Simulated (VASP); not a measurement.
# GaGe (F-43m) in VASP: single point with PBE

Aim: the single point of GaGe with PBE.

Everything below comes from runs of VASP 6.6.1. Logs are shortened: lines on timing, memory, paths and dates and some standing lists are left out, and cuts for length are marked.

## Step 1: The cell of the first run

Symmetry: F-43m, No. 216, cubic system. The conventional cell has a = 5.796 Å, b = 5.796 Å, c = 5.796 Å, α = 90.00°, β = 90.00°, γ = 90.00°. Within 3.3 Å of Ga (site symmetry -43m) lie 4 Ge at 2.51 Å. Within 3.3 Å of Ge (site symmetry -43m) lie 4 Ga at 2.51 Å.

## Step 2: Single point, PBE

INCAR

```
  PREC = Accurate
  ENCUT = 500
  EDIFF = 1E-6
  ISMEAR = 0
  SIGMA = 0.15
  LREAL = False
  LASPH = True
  NELM = 120
  ALGO = Normal
  ISIF = 2
  LWAVE = False
  LCHARG = False
  GGA = PE
  NBANDS = 20
  GGA_COMPAT = False
```

KPOINTS

```
Automatic mesh
0
Gamma
  16 16 16
```

POSCAR

```
GaGe
1.0
    0.0000000000      2.8978440000      2.8978440000
    2.8978440000      0.0000000000      2.8978440000
    2.8978440000      2.8978440000      0.0000000000
Ga Ge
1 1
Direct
    0.7500000000      0.7500000000      0.7500000000
    0.0000000000      0.0000000000      0.0000000000
```

Potentials or basis: VASP PAW PBE potentials, release 64 (Ga_d, Ge_d).

The run is started by

```
$ cat potpaw_PBE.64/Ga_d/POTCAR potpaw_PBE.64/Ge_d/POTCAR > POTCAR
$ mpirun -np 1 vasp_std > vasp.out
```

OUTCAR:

```text
PREC = Accurate
   ENCUT = 500
   EDIFF = 1E-6
   ISMEAR = 0
   LREAL = False
   LASPH = True
   NELM = 120
   ISIF = 2
   GGA = PE

 ion  position               nearest neighbor table
   1  0.750  0.750  0.750-   2 2.51   2 2.51   2 2.51   2 2.51
   2  0.000  0.000  0.000-   1 2.51   1 2.51   1 2.51   1 2.51

  LATTYP: Found a face centered cubic cell.
 ALAT       =     5.7956880000

  Lattice vectors:

 A1 = (   0.0000000000,   2.8978440000,   2.8978440000)
 A2 = (   2.8978440000,   0.0000000000,   2.8978440000)
 A3 = (   2.8978440000,   2.8978440000,   0.0000000000)

Analysis of symmetry for initial positions (statically):
=====================================================================
 Subroutine PRICEL returns:
 Original cell was already a primitive cell.

 Routine SETGRP: Setting up the symmetry group for a
 face centered cubic supercell.

 Subroutine GETGRP returns: Found 24 space group operations
 (whereof 24 operations were pure point group operations)
 out of a pool of 48 trial point group operations.

The static configuration has the point symmetry T_d .

Analysis of symmetry for dynamics (positions and initial velocities):
=====================================================================
 Subroutine PRICEL returns:
 Original cell was already a primitive cell.

 Routine SETGRP: Setting up the symmetry group for a
 face centered cubic supercell.

 Subroutine GETGRP returns: Found 24 space group operations
 (whereof 24 operations were pure point group operations)
 out of a pool of 48 trial point group operations.

The dynamic configuration has the point symmetry T_d .

 Subroutine INISYM returns: Found 24 space group operations
 (whereof 24 operations are pure point group operations),
 and found     1 'primitive' translations

----------------------------------------------------------------------------------------

                                     Primitive cell

  volume of cell :      48.6693

  direct lattice vectors                    reciprocal lattice vectors
     0.000000000  2.897844000  2.897844000    -0.172542069  0.172542069  0.172542069
     2.897844000  0.000000000  2.897844000     0.172542069 -0.172542069  0.172542069
     2.897844000  2.897844000  0.000000000     0.172542069  0.172542069 -0.172542069

  length of vectors
     4.098170286  4.098170286  4.098170286     0.298851630  0.298851630  0.298851630

[... 77 lines left out ...]
   LASPH  =      T    aspherical Exc in radial PAW
   ENCUT  =  500.0 eV  36.75 Ry    6.06 a.u.   7.47  7.47  7.47*2*pi/ulx,y,z
   NELM   =    120;   NELMIN=  2; NELMDL= -5     # of ELM steps
   EDIFF  = 0.1E-05   stopping-criterion for ELM
   LREAL  =      F    real-space projection
   EDIFFG = 0.1E-04   stopping-criterion for IOM
   NSW    =      0    number of steps for IOM
   IBRION =     -1    ionic relax: 0-MD 1-quasi-New 2-CG
   NFREE  =      0    steps in history (QN), initial steepest desc. (CG)
   ISIF   =      2    stress and relaxation
   ISYM   =      2    0-nonsym 1-usesym 2-fastsym
   POTIM  = 0.5000    time-step for ionic-motion
   TEBEG  =    0.0;   TEEND  =   0.0 temperature during run
   PSTRESS=    0.0 pullay stress
   NELECT =      27.0000    total number of electrons
   NUPDOWN=      -1.0000    fix difference up-down
   EMIN   =  10.00;   EMAX   =-10.00  energy-range for DOS
   EFERMI =   0.00;   METHOD = LEGACY
   ISMEAR =     0;   SIGMA  =   0.15  broadening in eV -4-tet -1-fermi 0-gaus
   EFERMI_NEDOS =   21; number of points for ismear=-14 and -15
   IALGO  =     38    algorithm
   IMIX   =      4    mixing-type and parameters
     AMIX     =   0.40;   BMIX     =  1.00
     AMIX_MAG =   1.60;   BMIX_MAG =  1.00
  volume/ion in A,a.u.               =      24.33       164.22
  Fermi-wavevector in a.u.,A,eV,Ry     =   1.345172  2.542006 24.619567  1.809487
  Thomas-Fermi vector in A             =   2.473106
   LORBIT       =      0    0 simple, 1 ext, 2 COOP (PROOUT), +10 PAW based schemes
   GGA     = PE    functional components
   LHFCALC =     F    Hartree Fock is set to
   AEXX    =    0.0000 exact exchange contribution
   IVDW    =     0    specifies the selected vdW correction
   LEPSILON=     F    determine dielectric tensor
   LRPA    =     F    only Hartree local field effects (RPA)
 non-spin polarized calculation
 Gauss-broadening in eV      SIGMA  =   0.15
  energy-cutoff  :      500.00
  volume of cell :       48.67
 maximum number of plane-waves:      1259
 NGX is ok and might be reduce to    30

 number of electron      26.9999991 magnetization

 Free energy of the ion-electron system (eV)
  ---------------------------------------------------
  ext. energy  EPLUGINS =         0.00000000
  ---------------------------------------------------
  free energy    TOTEN  =        -7.09525348 eV

  energy without entropy =       -7.08056366  energy(sigma->0) =       -7.08790857

 E-fermi :   3.0405     XC(G=0):  -9.5543

 val. band max:        3.0347665659   @ k =   0.2500   0.1875   0.0000
 cond. band min:       3.0488009096   @ k =  -0.3125   0.2500   0.0000
 fundamental gap:      0.0140343437
 Fermi energy:         3.0404552336

 k-point     1 :       0.0000    0.0000    0.0000
  band No.  band energies     occupation
      1     -20.8855      2.00000
      2     -20.8855      2.00000
      3     -20.8855      2.00000
      4     -20.8661      2.00000
      5     -20.8661      2.00000
      6     -11.2857      2.00000
[... 541 lines left out ...]
     19      11.4477      0.00000
     20      12.7408      0.00000

 [... further k-points ...]

------------------------ aborting loop because EDIFF is reached ----------------------------------------

  FORCE on cell =-STRESS in cart. coord.  units (eV):
  Direction    XX          YY          ZZ          XY          YZ          ZX
  --------------------------------------------------------------------------------------
  -------------------------------------------------------------------------------------
  Total        0.0307968      0.0307968      0.0307968      0.0000000      0.0000000      0.0000000
  in kB        1.0138196      1.0138196      1.0138196      0.0000000      0.0000000      0.0000000
  external PRESSURE =       1.0138196 kB  Pullay stress =       0.0000000 kB

 VOLUME and BASIS-vectors are now :
 -----------------------------------------------------------------------------
  energy-cutoff  :      500.00
  volume of cell :       48.67
      direct lattice vectors                 reciprocal lattice vectors
     0.000000000  2.897844000  2.897844000    -0.172542069  0.172542069  0.172542069
     2.897844000  0.000000000  2.897844000     0.172542069 -0.172542069  0.172542069
     2.897844000  2.897844000  0.000000000     0.172542069  0.172542069 -0.172542069

 POSITION                                       TOTAL-FORCE (eV/Angst)
 -----------------------------------------------------------------------------------
      4.34677      4.34677      4.34677         0.000000      0.000000      0.000000
      0.00000      0.00000      0.00000        -0.000000     -0.000000     -0.000000
 -----------------------------------------------------------------------------------
    total drift:                               -0.000000     -0.000000     -0.000000

  FREE ENERGIE OF THE ION-ELECTRON SYSTEM (eV)
  ---------------------------------------------------
  free  energy   TOTEN  =        -7.0952534844 eV

  energy  without entropy=       -7.0805636613  energy(sigma->0) =       -7.08790857
```

It took 1.8 min on 1 thread of Intel Xeon 8481C, shared host; peak memory 0.27 GiB.

Results:

- Free energy: -7.0953 eV
- Pressure: 0.1 GPa
- Band gap on the k mesh: zero (an odd number of electrons rules out a gap without spin polarisation)

Levels at points of the mesh, in eV from the Fermi level:
| k point | band 10 | band 11 | band 12 | band 13 | band 14 | band 15 | band 16 | band 17 | band 18 | band 19 |
| --- | --- | --- | --- | --- | --- | --- | --- | --- | --- | --- |
| (0.00, 0.00, 0.00) | -14.27 | -10.51 | 1.71 | 1.71 | 1.71 | 2.09 | 4.39 | 4.39 | 4.39 | 7.72 |
| (0.50, 0.00, 0.00) | -14.26 | -8.55 | -5.34 | 0.41 | 0.41 | 2.09 | 5.38 | 5.38 | 8.23 | 11.46 |
| (0.50, 0.50, 0.00) | -14.26 | -7.49 | -5.78 | -1.22 | -1.22 | 2.36 | 2.46 | 11.05 | 11.05 | 12.27 |

Caveat: an odd number of electrons without spin polarisation forces a metal; a magnetic or distorted state may lie lower.
